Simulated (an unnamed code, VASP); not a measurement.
Au in VASP and in the unnamed code

```
Au
1.0
     2.89029    0.00000    0.00000
     0.00000    4.86472    0.00000
     0.00000    0.00000   26.68098
Au
10
Direct
  0.00000 0.75000 0.28110
  0.00000 0.25000 0.34364
  0.50000 0.75000 0.37491
  0.50000 0.25000 0.43746
  0.00000 0.75000 0.46873
  0.00000 0.25000 0.53127
  0.50000 0.75000 0.56254
  0.50000 0.25000 0.62509
  0.00000 0.75000 0.65636
  0.00000 0.25000 0.71890
```

Alike in both runs: task single point; functional r2SCAN; k mesh 12 × 7 × 1; occupations gaussian, width 0.1 eV; no spin polarisation.

|  | VASP | unnamed code |
| --- | --- | --- |
| version | VASP 6.6.1 | unnamed code |
| potentials or method | VASP PAW PBE potentials, release 64 (Au) | scalar-relativistic, plane waves, PAW |
| plane-wave cutoff (eV) | 520 | 500 |
| valence electrons in the cell | 110 | 190 |

|  | VASP | unnamed code | unnamed code less VASP |
| --- | --- | --- | --- |
| gap on the k mesh at the Fermi level (eV) | none | none | - |
| rms of the force components (eV/Å) | 0.184 | 0.186 | +0.0015 |

VASP's potentials were made for PBE, not for r2SCAN. Atom by atom the forces differ by 0.005 eV/Å (rms over components). A gap of «none» marks a metal or a gap that the smearing closes. With one functional, cell and mesh, what is left measures potentials, basis and numerics. VASP's potentials hold 110 valence electrons a cell and the unnamed code's 190, so a difference there can come from the potentials and not from the codes. The unnamed code's warnings: xc potential rough in thin density.

Spin-orbit coupling is off throughout.

How long it took:

- unnamed code: 84 s of wall time on 4 threads of an Arm Neoverse V2, started by `dft run input.yaml --threads 4 --pin off --max-ram 10240MiB --backend cpu --events-out ev --progress --plain --runs-dir out`.

Each time is that of a single run on a shared host, so it is rough. A run may also have computed things that aren't shown. The unnamed code was a development build. These times show the scale of the cost.
